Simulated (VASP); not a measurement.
# TaSi (rocksalt type) (Fm-3m) in VASP: relaxation of cell and atoms with PBE

Aim: the relaxation of cell and atoms of TaSi (rocksalt type) with PBE.

All numbers are computed with VASP 6.6.1; they aren't measurements. Logs are shortened: lines on timing, memory, paths and dates and some standing lists are left out, and cuts for length are marked.

## (1) The cell of the first run

It takes space group Fm-3m (No. 225, cubic). The conventional cell has a = 5.141 Å, b = 5.141 Å, c = 5.141 Å, α = 90.00°, β = 90.00°, γ = 90.00°. Ta (site symmetry m-3m) has 6 Si at 2.57 Å within 3.4 Å. Si (site symmetry m-3m) has 6 Ta at 2.57 Å within 3.4 Å.

## (2) Relaxation of cell and atoms, PBE

INCAR reads:

```
SYSTEM = TaSi
PREC = Accurate
ENCUT = 500
EDIFF = 1E-7
ISMEAR = -1
SIGMA = 0.05
LREAL = .False.
LASPH = .True.
NELM = 120
ALGO = Normal
ISIF = 3
LWAVE = .False.
LCHARG = .False.
GGA = PE
IBRION = 2
NSW = 60
EDIFFG = -0.005
GGA_COMPAT = .False.
NELMIN = 4
```

KPOINTS reads:

```
Automatic mesh
0
Gamma
  13 13 13
  0 0 0
```

POSCAR reads:

```
TaSi
1.0
    0.0000000000      2.5705160848      2.5705160848
    2.5705160848      0.0000000000      2.5705160848
    2.5705160848      2.5705160848      0.0000000000
Ta Si
1 1
Direct
    0.0000000000      0.0000000000      0.0000000000
    0.5000000000      0.5000000000      0.5000000000
```

Potentials or basis: VASP PAW PBE potentials, release 64 (Ta_pv, Si).

Command:

```bash
$ cat potpaw_PBE.64/Ta_pv/POTCAR potpaw_PBE.64/Si/POTCAR > POTCAR
$ mpirun -np 1 vasp_std > vasp.out
```

OUTCAR:

```text
SYSTEM = TaSi
   PREC = Accurate
   ENCUT = 500
   EDIFF = 1E-7
   ISMEAR = -1
   LREAL = .False.
   LASPH = .True.
   NELM = 120
   ISIF = 3
   GGA = PE
   IBRION = 2
   NSW = 60
   EDIFFG = -0.005
   NELMIN = 4

 ion  position               nearest neighbor table
   1  0.000  0.000  0.000-   2 2.57   2 2.57   2 2.57   2 2.57   2 2.57   2 2.57
   2  0.500  0.500  0.500-   1 2.57   1 2.57   1 2.57   1 2.57   1 2.57   1 2.57

  LATTYP: Found a face centered cubic cell.
 ALAT       =     5.1410321696

  Lattice vectors:

 A1 = (   0.0000000000,   2.5705160848,   2.5705160848)
 A2 = (   2.5705160848,   0.0000000000,   2.5705160848)
 A3 = (   2.5705160848,   2.5705160848,   0.0000000000)

Analysis of symmetry for initial positions (statically):
=====================================================================
 Subroutine PRICEL returns:
 Original cell was already a primitive cell.

 Routine SETGRP: Setting up the symmetry group for a
 face centered cubic supercell.

 Subroutine GETGRP returns: Found 48 space group operations
 (whereof 48 operations were pure point group operations)
 out of a pool of 48 trial point group operations.

The static configuration has the point symmetry O_h .

Analysis of symmetry for dynamics (positions and initial velocities):
=====================================================================
 Subroutine PRICEL returns:
 Original cell was already a primitive cell.

 Routine SETGRP: Setting up the symmetry group for a
 face centered cubic supercell.

 Subroutine GETGRP returns: Found 48 space group operations
 (whereof 48 operations were pure point group operations)
 out of a pool of 48 trial point group operations.

The dynamic configuration has the point symmetry O_h .

 Subroutine INISYM returns: Found 48 space group operations
 (whereof 48 operations are pure point group operations),
 and found     1 'primitive' translations

----------------------------------------------------------------------------------------

                                     Primitive cell

  volume of cell :      33.9696

  direct lattice vectors                    reciprocal lattice vectors
     0.000000000  2.570516085  2.570516085    -0.194513469  0.194513469  0.194513469
     2.570516085  0.000000000  2.570516085     0.194513469 -0.194513469  0.194513469
     2.570516085  2.570516085  0.000000000     0.194513469  0.194513469 -0.194513469

  length of vectors
     3.635258709  3.635258709  3.635258709     0.336907211  0.336907211  0.336907211

  position of ions in fractional coordinates (direct lattice)
     0.000000000  0.000000000  0.000000000
     0.500000000  0.500000000  0.500000000

  ion indices of the primitive-cell ions
   primitive index   ion index
                 1           1
                 2           2

----------------------------------------------------------------------------------------

 KPOINTS: Automatic mesh

Automatic generation of k-mesh.
 Grid dimensions read from file:
 generate k-points for:   13   13   13

 Generating k-lattice:

  Cartesian coordinates                     Fractional coordinates (reciprocal lattice)
    -0.014962575  0.014962575  0.014962575     0.076923077  0.000000000  0.000000000
     0.014962575 -0.014962575  0.014962575     0.000000000  0.076923077  0.000000000
     0.014962575  0.014962575 -0.014962575     0.000000000  0.000000000  0.076923077

  Length of vectors
     0.025915939  0.025915939  0.025915939

  Shift w.r.t. Gamma in fractional coordinates (k-lattice)
     0.000000000  0.000000000  0.000000000

 Subroutine IBZKPT returns following result:
 ===========================================

 Found     84 irreducible k-points:

 Following reciprocal coordinates:
            Coordinates               Weight
  0.000000  0.000000  0.000000      1.000000
  0.076923  0.000000  0.000000      8.000000
  0.153846  0.000000  0.000000      8.000000
  0.230769  0.000000  0.000000      8.000000
  0.307692  0.000000  0.000000      8.000000
  0.384615  0.000000  0.000000      8.000000
[... 16 lines left out ...]
  0.384615  0.153846  0.000000     24.000000
  0.461538  0.153846  0.000000     24.000000
 [... further k-points ...]
   k-points           NKPTS =     84   k-points in BZ     NKDIM =     84   number of bands    NBANDS=     11
   number of dos      NEDOS =    301   number of ions     NIONS =      2
   total plane-waves  NPLWV =  21952
   dimension x,y,z NGX =    28 NGY =   28 NGZ =   28
   dimension x,y,z NGXF=    56 NGYF=   56 NGZF=   56
   ions per type =               1   1
   NGX,Y,Z   is equivalent  to a cutoff of  12.80, 12.80, 12.80 a.u.
   NGXF,Y,Z  is equivalent  to a cutoff of  25.61, 25.61, 25.61 a.u.
 SYSTEM =  TaSi
   PREC   = accura    normal or accurate (medium, high low for compatibility)
   ISTART =      0    job   : 0-new  1-cont  2-samecut
   ICHARG =      2    charge: 1-file 2-atom 10-const
   ISPIN  =      1    spin polarized calculation?
   LNONCOLLINEAR =      F non collinear calculations
   LSORBIT =      F    spin-orbit coupling
   LASPH  =      T    aspherical Exc in radial PAW
   ENCUT  =  500.0 eV  36.75 Ry    6.06 a.u.   6.63  6.63  6.63*2*pi/ulx,y,z
   NELM   =    120;   NELMIN=  4; NELMDL= -5     # of ELM steps
   EDIFF  = 0.1E-06   stopping-criterion for ELM
   LREAL  =      F    real-space projection
   EDIFFG = -.5E-02   stopping-criterion for IOM
   NSW    =     60    number of steps for IOM
   IBRION =      2    ionic relax: 0-MD 1-quasi-New 2-CG
   NFREE  =      1    steps in history (QN), initial steepest desc. (CG)
   ISIF   =      3    stress and relaxation
   ISYM   =      2    0-nonsym 1-usesym 2-fastsym
   POTIM  = 0.5000    time-step for ionic-motion
   TEBEG  =    0.0;   TEEND  =   0.0 temperature during run
   PSTRESS=    0.0 pullay stress
   NELECT =      15.0000    total number of electrons
   NUPDOWN=      -1.0000    fix difference up-down
   EMIN   =  10.00;   EMAX   =-10.00  energy-range for DOS
   EFERMI =   0.00;   METHOD = LEGACY
   ISMEAR =    -1;   SIGMA  =   0.05  broadening in eV -4-tet -1-fermi 0-gaus
   EFERMI_NEDOS =   21; number of points for ismear=-14 and -15
   IALGO  =     38    algorithm
   IMIX   =      4    mixing-type and parameters
     AMIX     =   0.40;   BMIX     =  1.00
     AMIX_MAG =   1.60;   BMIX_MAG =  1.00
  volume/ion in A,a.u.               =      16.98       114.62
  Fermi-wavevector in a.u.,A,eV,Ry     =   1.246642  2.355811 21.145020  1.554115
  Thomas-Fermi vector in A             =   2.380810
   LORBIT       =      0    0 simple, 1 ext, 2 COOP (PROOUT), +10 PAW based schemes
   GGA     = PE    functional components
   LHFCALC =     F    Hartree Fock is set to
   AEXX    =    0.0000 exact exchange contribution
   IVDW    =     0    specifies the selected vdW correction
   LEPSILON=     F    determine dielectric tensor
   LRPA    =     F    only Hartree local field effects (RPA)
 conjugate gradient relaxation of ions
 non-spin polarized calculation
  energy-cutoff  :      500.00
  volume of cell :       33.97
 maximum number of plane-waves:       887
   NGX = 13   NGY = 13   NGZ = 13

--------------------------------------- Ionic step        1  -------------------------------------------

 number of electron      15.0000002 magnetization

 Free energy of the ion-electron system (eV)
  ---------------------------------------------------
  ext. energy  EPLUGINS =         0.00000000
  ---------------------------------------------------
  free energy    TOTEN  =       -17.33125245 eV

  energy without entropy =      -17.31866029  energy(sigma->0) =      -17.32495637

------------------------ aborting loop because EDIFF is reached ----------------------------------------

  FORCE on cell =-STRESS in cart. coord.  units (eV):
  Direction    XX          YY          ZZ          XY          YZ          ZX
  --------------------------------------------------------------------------------------
  -------------------------------------------------------------------------------------
  Total        0.1953835      0.1953835      0.1953835      0.0000000     -0.0000000     -0.0000000
  in kB        9.2152599      9.2152599      9.2152599      0.0000000     -0.0000000     -0.0000000
  external PRESSURE =       9.2152599 kB  Pullay stress =       0.0000000 kB
[... 57 lines left out ...]
  energy  without entropy=      -17.3178357782  energy(sigma->0) =      -17.32419584

--------------------------------------- Ionic step        3  -------------------------------------------

 number of electron      15.0000002 magnetization

 Free energy of the ion-electron system (eV)
  ---------------------------------------------------
  ext. energy  EPLUGINS =         0.00000000
  ---------------------------------------------------
  free energy    TOTEN  =       -17.33179405 eV

  energy without entropy =      -17.31914750  energy(sigma->0) =      -17.32547077

 E-fermi :   7.3175     XC(G=0): -11.6487

 val. band max:        7.3147510432   @ k =   0.3846   0.1538   0.0769
 cond. band min:       7.3309882330   @ k =  -0.3846   0.3077   0.0000
 fundamental gap:      0.0162371898
 Fermi energy:         7.3174761129

 k-point     1 :       0.0000    0.0000    0.0000
  band No.  band energies     occupation
      1     -27.6009      2.00000
      2     -27.6009      2.00000
      3     -27.6009      2.00000
      4      -4.1414      2.00000
      5       6.1221      2.00000
      6       6.1221      2.00000
      7       6.1221      2.00000
      8       6.7720      1.99996
      9       6.7720      1.99996
     10       9.6596      0.00000
     11       9.6596      0.00000
[... 309 lines left out ...]
 k-point    24 :       0.4615    0.1538    0.0000
  band No.  band energies     occupation
      1     -27.7349      2.00000
      2     -27.6376      2.00000
      3     -27.6298      2.00000
      4      -1.0061      2.00000
      5       1.8185      2.00000
      6       3.9398      2.00000
      7       4.5452      2.00000
      8       7.8093      0.00011
      9       9.0540      0.00000
     10       9.6062      0.00000
     11      12.4979      0.00000

 [... further k-points ...]
[... 5 lines left out ...]
  --------------------------------------------------------------------------------------
  -------------------------------------------------------------------------------------
  Total        0.0016186      0.0016186      0.0016186      0.0000000      0.0000000      0.0000000
  in kB        0.0759166      0.0759166      0.0759166      0.0000000      0.0000000      0.0000000
  external PRESSURE =       0.0759166 kB  Pullay stress =       0.0000000 kB
[... 17 lines left out ...]
  FREE ENERGIE OF THE ION-ELECTRON SYSTEM (eV)
  ---------------------------------------------------
  free  energy   TOTEN  =       -17.3317940473 eV

  energy  without entropy=      -17.3191474980  energy(sigma->0) =      -17.32547077

 reached required accuracy - stopping structural energy minimisation
```

Wall time 80 s (1 thread of Intel Xeon 8481C, shared host); peak memory 0.19 GiB.

Results:

```yaml
Free_energy: -17.3318 eV
Relaxed_volume: 17.08 Å³/atom
Relaxed_cell: a = 3.642 Å, b = 3.642 Å, c = 3.642 Å, α = 60.00°, β = 60.00°, γ = 60.00°
Space_group_after_relaxing_to_0.1_Å: Fm-3m (No. 225)
Energy_gained_by_relaxing: 0.3 meV/atom
Ionic_steps: 3
Pressure_after_relaxing: 0.0 GPa
Band_gap_on_the_k_mesh: zero (an odd number of electrons rules out a gap without spin polarisation)
```

Step by step:
```
step  energy change (eV)  largest force (eV/Å)  pressure (GPa)  volume (Å³)
   1              0.0000                0.0000            0.92        33.97
   2              0.0007                0.0000           -1.34        34.45
   3             -0.0005                0.0000            0.01        34.16
```

Final structure:
```cif
data_structure
_symmetry_space_group_name_H-M 'P 1'
_symmetry_Int_Tables_number 1
_cell_length_a 3.6420
_cell_length_b 3.6420
_cell_length_c 3.6420
_cell_angle_alpha 60.000
_cell_angle_beta 60.000
_cell_angle_gamma 60.000
_cell_volume 34.16
loop_
_atom_site_label
_atom_site_type_symbol
_atom_site_fract_x
_atom_site_fract_y
_atom_site_fract_z
_atom_site_occupancy
Ta1 Ta 0.00000 0.00000 0.00000 1
Si1 Si 0.50000 0.50000 0.50000 1
```

Levels at points of the mesh, in eV from the Fermi level:
```csv
k point,band 5,band 6,band 7,band 8,band 9,band 10,band 11
"(0.00, 0.00, 0.00)",-1.20,-1.20,-1.20,-0.55,-0.55,2.34,2.34
```

Caveat: spin-orbit coupling is left out, which moves the levels of the heavy elements; an odd number of electrons without spin polarisation forces a metal; a magnetic or distorted state may lie lower.
